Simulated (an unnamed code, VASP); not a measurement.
Cu3Pt in VASP and in the unnamed code

The input INCAR:

```
PREC = Accurate
ENCUT = 600
EDIFF = 1E-6
ISMEAR = 1
SIGMA = 0.1
LREAL = F
LASPH = T
NELM = 120
ALGO = Normal
ISIF = 2
LWAVE = F
LCHARG = F
GGA = PS
NBANDS = 30
GGA_COMPAT = F
```

KPOINTS

```
Automatic mesh
0
Gamma
  6 6 6
```

The input POSCAR:

```
Cu3Pt
1.0
    3.7100000000      0.0000000000      0.0000000000
    0.0000000000      3.7100000000      0.0000000000
    0.0000000000      0.0000000000      3.7100000000
Cu Pt
3 1
Direct
    0.0000000000      0.5000000000      0.5000000000
    0.5000000000      0.0000000000      0.5000000000
    0.5000000000      0.5000000000      0.0000000000
    0.0000000000      0.0000000000      0.0000000000
```

Input for the unnamed code:

```yaml
crystal:
  lattice:
    - [3.71, 0.0, 0.0]
    - [0.0, 3.71, 0.0]
    - [0.0, 0.0, 3.71]
  atoms:
    - { symbol: Cu, position: [0.0, 0.5, 0.5] }
    - { symbol: Cu, position: [0.5, 0.0, 0.5] }
    - { symbol: Cu, position: [0.5, 0.5, 0.0] }
    - { symbol: Pt, position: [0.0, 0.0, 0.0] }
kpoints:
  mp_grid:
    grid: [6, 6, 6]
hamiltonian:
  xc: pbesol
  pseudopotentials:
    kind: paw
scf:
  occupations:
    method: cold
output:
  forces: true
  stress: true
  eigenvalues: true
```

Alike in both runs: task single point; functional PBEsol; k mesh 6 × 6 × 6; no spin polarisation.

|  | VASP | unnamed code |
| --- | --- | --- |
| version | VASP 6.6.1 | unnamed code |
| potentials or method | VASP PAW PBE potentials, release 64 (Cu, Pt), cutoff 600 eV | plane waves, PAW |
| occupations | methfessel-paxton of order 1, width 0.1 eV | cold |
| valence electrons in the cell | 43 | 75 |

|  | VASP | unnamed code | unnamed code less VASP |
| --- | --- | --- | --- |
| gap on the k mesh at the Fermi level (eV) | none | none | - |
| pressure (GPa) | -6.2 | -6.7 | -0.51 |

VASP's potentials were made for PBE, not for PBEsol. A gap of «none» marks a metal or a gap that the smearing closes. VASP's potentials hold 43 valence electrons a cell and the unnamed code's 75, so a difference there can come from the potentials and not from the codes.

Spin-orbit coupling is off throughout.
